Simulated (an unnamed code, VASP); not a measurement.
Two plane-wave programs on SiIrO

```xyz
3
Lattice="2.6440 0.0000 -0.2534 0.0000 3.3950 0.0000 -0.8817 0.0000 4.7687" Properties=species:S:1:pos:R:3 pbc="T T T"
Si    1.0138    1.6975    1.3105
Ir    1.1589    0.0000    2.8289
O     2.2336    1.6975    0.1226
```

Change from the starting cell: the structure that the rattled cell fell into.

Alike in both runs: functional PBE; k mesh 6 × 4 × 4; occupations gaussian, width 0.1 eV; no spin polarisation.

The unnamed code relaxed the structure, and its values are those at the end. VASP's run is a single point on that final structure, the one shown.

```csv
,VASP,unnamed code
version,VASP 6.6.1,unnamed code
potentials or method,"VASP PAW PBE potentials, release 64 (Si, Ir_sv_GW, O), cutoff 600 eV","scalar-relativistic, plane waves, PAW"
valence electrons in the cell,27,27
```

VASP gave:

| Property | Result |
| --- | --- |
| gap on the k mesh at the Fermi level (eV) | none |
| pressure (GPa) | -0.4 |
| rms of the force components (eV/Å) | 0.035 |

What did the unnamed code give for the same quantities?

gap on the k mesh at the Fermi level (eV): none; pressure (GPa): 0.0; rms of the force components (eV/Å): 0.016.

A gap of «none» marks a metal or a gap that the smearing closes. The functional is the same, so the differences come from potentials, cutoffs and numerics.

The k mesh is coarse, so the values compare programs but aren't converged. Spin-orbit coupling is off throughout.

How long it took:

|  | unnamed code | VASP |
| --- | --- | --- |
| wall time | 59 s | not given |
| run on | 1 thread | 1 core |
| processor | Arm Neoverse V1 | Intel Xeon Platinum 8559C (Emerald Rapids) |
| launch command | `dft run input.yaml --threads 1 --pin off --max-ram 2048MiB --backend cpu --events-out ev --progress --plain --runs-dir out` | `mpirun -np 1 vasp_std > vasp.out` |

Each run was timed once on a host shared with other jobs, which can slow it. The unnamed code's time covers its whole relaxation, of 16 steps. The unnamed code was a development build.
